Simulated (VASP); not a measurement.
# Ba (P6_3/mmc) in VASP: single point with PBE

Aim: the single point of Ba with PBE.

Everything below comes from runs of VASP 6.6.1. Logs are shortened: lines on timing, memory, paths and dates and some standing lists are left out, and cuts for length are marked.

## 1. The cell of the first run

Symmetry: P6_3/mmc, No. 194, hexagonal system. The conventional cell has a = 4.469 Å, b = 4.469 Å, c = 7.341 Å, α = 90.00°, β = 90.00°, γ = 120.00°. Within 5.9 Å of Ba (site symmetry -6m2) lie 12 Ba at 4.47 to 4.49 Å.

## 2. Single point, PBE

Contents of INCAR:

```
  ALGO = Fast
  EDIFF = 1E-6
  ENCUT = 520
  GGA = PE
  ISIF = 2
  ISMEAR = 0
  LASPH = True
  LCHARG = True
  LELF = True
  LREAL = False
  LVHAR = True
  LWAVE = False
  NBANDS = 17
  NELM = 100
  PREC = Accurate
  SIGMA = 0.1
```

Contents of KPOINTS:

```
k-points
0
Gamma
  12 12 6
```

Contents of POSCAR:

```
Ba
1.0
    4.4689418007      0.0000000000      0.0000000000
   -2.2344709004      3.8702171275      0.0000000000
    0.0000000000      0.0000000000      7.3409544542
Ba
2
Direct
    0.3333333333      0.6666666667      0.2500000000
    0.6666666667      0.3333333333      0.7500000000
```

Potentials or basis: VASP PAW PBE potentials, release 64 (Ba_sv).

Started as:

```bash
$ cat potpaw_PBE.64/Ba_sv/POTCAR > POTCAR
$ mpirun -np 1 vasp_std > vasp.out
```

OUTCAR:

```text
EDIFF = 1E-6
   ENCUT = 520
   GGA = PE
   ISIF = 2
   ISMEAR = 0
   LASPH = True
   LREAL = False
   NELM = 100
   PREC = Accurate

 ion  position               nearest neighbor table
   1  0.333  0.667  0.250-   2 4.49   2 4.49   2 4.49   2 4.49   2 4.49   2 4.49
   2  0.667  0.333  0.750-   1 4.49   1 4.49   1 4.49   1 4.49   1 4.49   1 4.49

  LATTYP: Found a hexagonal cell.
 ALAT       =     4.4689418007
 C/A-ratio  =     1.6426605630

  Lattice vectors:

 A1 = (   4.4689418007,   0.0000000000,   0.0000000000)
 A2 = (  -2.2344709004,   3.8702171275,   0.0000000000)
 A3 = (   0.0000000000,   0.0000000000,   7.3409544542)

Analysis of symmetry for initial positions (statically):
=====================================================================
 Subroutine PRICEL returns:
 Original cell was already a primitive cell.

 Routine SETGRP: Setting up the symmetry group for a
 hexagonal supercell.

 Subroutine GETGRP returns: Found 24 space group operations
 (whereof 12 operations were pure point group operations)
 out of a pool of 24 trial point group operations.

The static configuration has the point symmetry D_3d.
 The point group associated with its full space group is D_6h.

Analysis of symmetry for dynamics (positions and initial velocities):
=====================================================================
 Subroutine PRICEL returns:
 Original cell was already a primitive cell.

 Routine SETGRP: Setting up the symmetry group for a
 hexagonal supercell.

 Subroutine GETGRP returns: Found 24 space group operations
 (whereof 12 operations were pure point group operations)
 out of a pool of 24 trial point group operations.

The dynamic configuration has the point symmetry D_3d.
 The point group associated with its full space group is D_6h.

 Subroutine INISYM returns: Found 24 space group operations
 (whereof 12 operations are pure point group operations),
 and found     1 'primitive' translations

----------------------------------------------------------------------------------------

                                     Primitive cell

  volume of cell :     126.9675

  direct lattice vectors                    reciprocal lattice vectors
     4.468941801  0.000000000  0.000000000     0.223766620  0.129191718  0.000000000
    -2.234470900  3.870217128  0.000000000     0.000000000  0.258383436  0.000000000
     0.000000000  0.000000000  7.340954454     0.000000000  0.000000000  0.136222068

  length of vectors
     4.468941801  4.468941801  7.340954454     0.258383436  0.258383436  0.136222068

  position of ions in fractional coordinates (direct lattice)
     0.333333333  0.666666667  0.250000000
     0.666666667  0.333333333  0.750000000

  ion indices of the primitive-cell ions
   primitive index   ion index
                 1           1
                 2           2

----------------------------------------------------------------------------------------

 KPOINTS: k-points

Automatic generation of k-mesh.
 Grid dimensions read from file:
 generate k-points for:   12   12    6

 Generating k-lattice:

  Cartesian coordinates                     Fractional coordinates (reciprocal lattice)
     0.018647218  0.010765977  0.000000000     0.083333333  0.000000000  0.000000000
     0.000000000  0.021531953  0.000000000     0.000000000  0.083333333  0.000000000
     0.000000000  0.000000000  0.022703678     0.000000000  0.000000000  0.166666667

  Length of vectors
     0.021531953  0.021531953  0.022703678

  Shift w.r.t. Gamma in fractional coordinates (k-lattice)
     0.000000000  0.000000000  0.000000000

 Subroutine IBZKPT returns following result:
 ===========================================

 Found     76 irreducible k-points:

 Following reciprocal coordinates:
            Coordinates               Weight
  0.000000  0.000000  0.000000      1.000000
  0.083333  0.000000  0.000000      6.000000
  0.166667  0.000000  0.000000      6.000000
  0.250000  0.000000  0.000000      6.000000
  0.333333  0.000000  0.000000      6.000000
  0.416667  0.000000  0.000000      6.000000
[... 16 lines left out ...]
  0.250000  0.000000  0.166667     12.000000
  0.333333  0.000000  0.166667     12.000000
 [... further k-points ...]
   k-points           NKPTS =     76   k-points in BZ     NKDIM =     76   number of bands    NBANDS=     17
   number of dos      NEDOS =    301   number of ions     NIONS =      2
   total plane-waves  NPLWV =  72576
   dimension x,y,z NGX =    36 NGY =   36 NGZ =   56
   dimension x,y,z NGXF=    72 NGYF=   72 NGZF=  112
   ions per type =               2
   NGX,Y,Z   is equivalent  to a cutoff of  13.39, 13.39, 12.68 a.u.
   NGXF,Y,Z  is equivalent  to a cutoff of  26.78, 26.78, 25.36 a.u.
 SYSTEM =  unknown system
   PREC   = accura    normal or accurate (medium, high low for compatibility)
   ISTART =      0    job   : 0-new  1-cont  2-samecut
   ICHARG =      2    charge: 1-file 2-atom 10-const
   ISPIN  =      1    spin polarized calculation?
   LNONCOLLINEAR =      F non collinear calculations
   LSORBIT =      F    spin-orbit coupling
   LASPH  =      T    aspherical Exc in radial PAW
   ENCUT  =  520.0 eV  38.22 Ry    6.18 a.u.   8.31  8.31 13.65*2*pi/ulx,y,z
   NELM   =    100;   NELMIN=  2; NELMDL= -5     # of ELM steps
   EDIFF  = 0.1E-05   stopping-criterion for ELM
   LREAL  =      F    real-space projection
   EDIFFG = 0.1E-04   stopping-criterion for IOM
   NSW    =      0    number of steps for IOM
   IBRION =     -1    ionic relax: 0-MD 1-quasi-New 2-CG
   NFREE  =      0    steps in history (QN), initial steepest desc. (CG)
   ISIF   =      2    stress and relaxation
   ISYM   =      2    0-nonsym 1-usesym 2-fastsym
   POTIM  = 0.5000    time-step for ionic-motion
   TEBEG  =    0.0;   TEEND  =   0.0 temperature during run
   PSTRESS=    0.0 pullay stress
   NELECT =      20.0000    total number of electrons
   NUPDOWN=      -1.0000    fix difference up-down
   EMIN   =  10.00;   EMAX   =-10.00  energy-range for DOS
   EFERMI =   0.00;   METHOD = LEGACY
   ISMEAR =     0;   SIGMA  =   0.10  broadening in eV -4-tet -1-fermi 0-gaus
   EFERMI_NEDOS =   21; number of points for ismear=-14 and -15
   IALGO  =     68    algorithm
   IMIX   =      4    mixing-type and parameters
     AMIX     =   0.40;   BMIX     =  1.00
     AMIX_MAG =   1.60;   BMIX_MAG =  1.00
  volume/ion in A,a.u.               =      63.48       428.41
  Fermi-wavevector in a.u.,A,eV,Ry     =   0.884139  1.670781 10.635703  0.781702
  Thomas-Fermi vector in A             =   2.004999
   LORBIT       =      0    0 simple, 1 ext, 2 COOP (PROOUT), +10 PAW based schemes
   GGA     = PE    functional components
   LHFCALC =     F    Hartree Fock is set to
   AEXX    =    0.0000 exact exchange contribution
   IVDW    =     0    specifies the selected vdW correction
   LEPSILON=     F    determine dielectric tensor
   LRPA    =     F    only Hartree local field effects (RPA)
 non-spin polarized calculation
 RMM-DIIS sequential band-by-band and
 Gauss-broadening in eV      SIGMA  =   0.10
  energy-cutoff  :      520.00
  volume of cell :      126.97
 maximum number of plane-waves:      3454
 NGX is ok and might be reduce to    36
   NGX = 17   NGY = 17   NGZ = 27

 number of electron      20.0000001 magnetization

 Free energy of the ion-electron system (eV)
  ---------------------------------------------------
  ext. energy  EPLUGINS =         0.00000000
  ---------------------------------------------------
  free energy    TOTEN  =        -3.79604049 eV

  energy without entropy =       -3.77979688  energy(sigma->0) =       -3.78791869

 E-fermi :   1.6432     XC(G=0):  -7.3832

 val. band max:        1.6239413226   @ k =   0.3333   0.3333   0.1667
 cond. band min:       1.6457085787   @ k =   0.3333   0.2500   0.1667
 fundamental gap:      0.0217672561
 Fermi energy:         1.6431837625

 k-point     1 :       0.0000    0.0000    0.0000
  band No.  band energies     occupation
      1     -27.2567      2.00000
      2     -27.2189      2.00000
      3     -12.6581      2.00000
      4     -12.2728      2.00000
      5     -12.2728      2.00000
      6     -12.2154      2.00000
[... 9 lines left out ...]
     16       3.8140      0.00000
     17       4.3505      0.00000

 k-point     2 :       0.0833    0.0000    0.0000
  band No.  band energies     occupation
      1     -27.2544      2.00000
      2     -27.2177      2.00000
      3     -12.6482      2.00000
      4     -12.2969      2.00000
      5     -12.2803      2.00000
      6     -12.2404      2.00000
[... 9 lines left out ...]
     16       3.9182      0.00000
     17       4.2018      0.00000

 k-point     3 :       0.1667    0.0000    0.0000
  band No.  band energies     occupation
      1     -27.2479      2.00000
      2     -27.2146      2.00000
      3     -12.6200      2.00000
      4     -12.3627      2.00000
      5     -12.3072      2.00000
      6     -12.3000      2.00000
[... 9 lines left out ...]
     16       3.8655      0.00000
     17       4.1039      0.00000

 k-point     4 :       0.2500    0.0000    0.0000
  band No.  band energies     occupation
      1     -27.2387      2.00000
      2     -27.2106      2.00000
      3     -12.5776      2.00000
      4     -12.4519      2.00000
      5     -12.3942      2.00000
      6     -12.3259      2.00000
[... 9 lines left out ...]
     16       4.2517      0.00000
     17       4.4238      0.00000

 k-point     5 :       0.3333    0.0000    0.0000
  band No.  band energies     occupation
      1     -27.2289      2.00000
      2     -27.2071      2.00000
      3     -12.5403      2.00000
      4     -12.5278      2.00000
      5     -12.4774      2.00000
      6     -12.3509      2.00000
[... 9 lines left out ...]
     16       4.7954      0.00000
     17       5.1299      0.00000

 k-point     6 :       0.4167    0.0000    0.0000
  band No.  band energies     occupation
      1     -27.2209      2.00000
      2     -27.2054      2.00000
      3     -12.6042      2.00000
      4     -12.5362      2.00000
      5     -12.4816      2.00000
      6     -12.3687      2.00000
[... 9 lines left out ...]
     16       5.4797      0.00000
     17       5.9275      0.00000

 k-point     7 :       0.5000    0.0000    0.0000
  band No.  band energies     occupation
      1     -27.2176      2.00000
      2     -27.2052      2.00000
      3     -12.6274      2.00000
      4     -12.5573      2.00000
      5     -12.4599      2.00000
      6     -12.3752      2.00000
[... 9 lines left out ...]
     16       6.1121      0.00000
     17       6.1851      0.00000

 k-point     8 :       0.0833    0.0833    0.0000
  band No.  band energies     occupation
      1     -27.2500      2.00000
      2     -27.2155      2.00000
      3     -12.6292      2.00000
      4     -12.3374      2.00000
      5     -12.3081      2.00000
      6     -12.2733      2.00000
[... 9 lines left out ...]
     16       3.8491      0.00000
     17       4.0929      0.00000
[... 203 lines left out ...]
      1     -27.2081      2.00000
      2     -27.2081      2.00000
      3     -12.5511      2.00000
      4     -12.4914      2.00000
      5     -12.4914      2.00000
      6     -12.4201      2.00000
[... 9 lines left out ...]
     16       5.3470      0.00000
     17       5.7228      0.00000

 k-point    20 :       0.0000    0.0000    0.1667
  band No.  band energies     occupation
      1     -27.2542      2.00000
      2     -27.2215      2.00000
      3     -12.6303      2.00000
      4     -12.2690      2.00000
      5     -12.2690      2.00000
      6     -12.2471      2.00000
[... 9 lines left out ...]
     16       3.7250      0.00000
     17       4.5270      0.00000

 k-point    21 :       0.0833    0.0000    0.1667
  band No.  band energies     occupation
      1     -27.2519      2.00000
      2     -27.2202      2.00000
      3     -12.6220      2.00000
      4     -12.2924      2.00000
      5     -12.2762      2.00000
      6     -12.2643      2.00000
[... 9 lines left out ...]
     16       3.8159      0.00000
     17       4.4250      0.00000

 k-point    22 :       0.1667    0.0000    0.1667
  band No.  band energies     occupation
      1     -27.2457      2.00000
      2     -27.2168      2.00000
      3     -12.5991      2.00000
      4     -12.3559      2.00000
      5     -12.3251      2.00000
      6     -12.2954      2.00000
[... 9 lines left out ...]
     16       4.0320      0.00000
     17       4.3166      0.00000

 k-point    23 :       0.2500    0.0000    0.1667
  band No.  band energies     occupation
      1     -27.2368      2.00000
      2     -27.2125      2.00000
      3     -12.5709      2.00000
      4     -12.4377      2.00000
      5     -12.4074      2.00000
      6     -12.3205      2.00000
[... 9 lines left out ...]
     16       4.3665      0.00000
     17       4.4354      0.00000

 k-point    24 :       0.3333    0.0000    0.1667
  band No.  band energies     occupation
      1     -27.2275      2.00000
      2     -27.2086      2.00000
      3     -12.5750      2.00000
      4     -12.5034      2.00000
      5     -12.4634      2.00000
      6     -12.3449      2.00000
[... 9 lines left out ...]
     16       4.8207      0.00000
     17       4.9546      0.00000

 [... further k-points ...]

------------------------ aborting loop because EDIFF is reached ----------------------------------------

  FORCE on cell =-STRESS in cart. coord.  units (eV):
  Direction    XX          YY          ZZ          XY          YZ          ZX
  --------------------------------------------------------------------------------------
  -------------------------------------------------------------------------------------
  Total        0.0388987      0.0388987      0.0517142     -0.0000000      0.0000000      0.0000000
  in kB        0.4908544      0.4908544      0.6525716     -0.0000000      0.0000000      0.0000000
  external PRESSURE =       0.5447602 kB  Pullay stress =       0.0000000 kB

 VOLUME and BASIS-vectors are now :
 -----------------------------------------------------------------------------
  energy-cutoff  :      520.00
  volume of cell :      126.97
      direct lattice vectors                 reciprocal lattice vectors
     4.468941801  0.000000000  0.000000000     0.223766620  0.129191718  0.000000000
    -2.234470900  3.870217128  0.000000000     0.000000000  0.258383436  0.000000000
     0.000000000  0.000000000  7.340954454     0.000000000  0.000000000  0.136222068

 POSITION                                       TOTAL-FORCE (eV/Angst)
 -----------------------------------------------------------------------------------
     -0.00000      2.58014      1.83524        -0.000000      0.000000      0.000000
      2.23447      1.29007      5.50572         0.000000     -0.000000      0.000000
 -----------------------------------------------------------------------------------
    total drift:                               -0.000000      0.000000     -0.000000

  FREE ENERGIE OF THE ION-ELECTRON SYSTEM (eV)
  ---------------------------------------------------
  free  energy   TOTEN  =        -3.7960404932 eV

  energy  without entropy=       -3.7797968806  energy(sigma->0) =       -3.78791869
```

Run time: 56 s. Hardware: 1 thread of Intel Xeon 6975P-C (Granite Rapids), shared host; peak memory 0.33 GiB.

Results:

| Quantity | Value |
| --- | --- |
| Free energy | -3.7960 eV |
| Pressure | 0.1 GPa |
| Band gap on the k mesh | zero (band 10 reaches 1.78 eV, above the bottom of band 11 at 1.45 eV) |

Levels at points of the mesh, in eV from the Fermi level:
| k point | band 6 | band 7 | band 8 | band 9 | band 10 | band 11 | band 12 | band 13 | band 14 | band 15 |
| --- | --- | --- | --- | --- | --- | --- | --- | --- | --- | --- |
| (0.00, 0.00, 0.00) | -13.86 | -13.86 | -13.86 | -2.77 | -0.96 | 1.03 | 1.72 | 1.76 | 1.76 | 2.17 |
| (0.50, 0.00, 0.00) | -14.02 | -13.96 | -13.92 | -0.72 | -0.42 | -0.19 | 0.58 | 1.35 | 1.66 | 1.86 |
| (0.00, 0.00, 0.50) | -13.89 | -13.89 | -13.89 | -1.83 | -1.83 | 1.01 | 1.01 | 1.75 | 1.75 | 1.75 |
| (0.50, 0.00, 0.50) | -13.97 | -13.97 | -13.97 | -0.76 | -0.76 | 0.44 | 0.44 | 1.52 | 1.52 | 2.58 |

Caveat: spin-orbit coupling is left out, which moves the levels of the heavy elements.
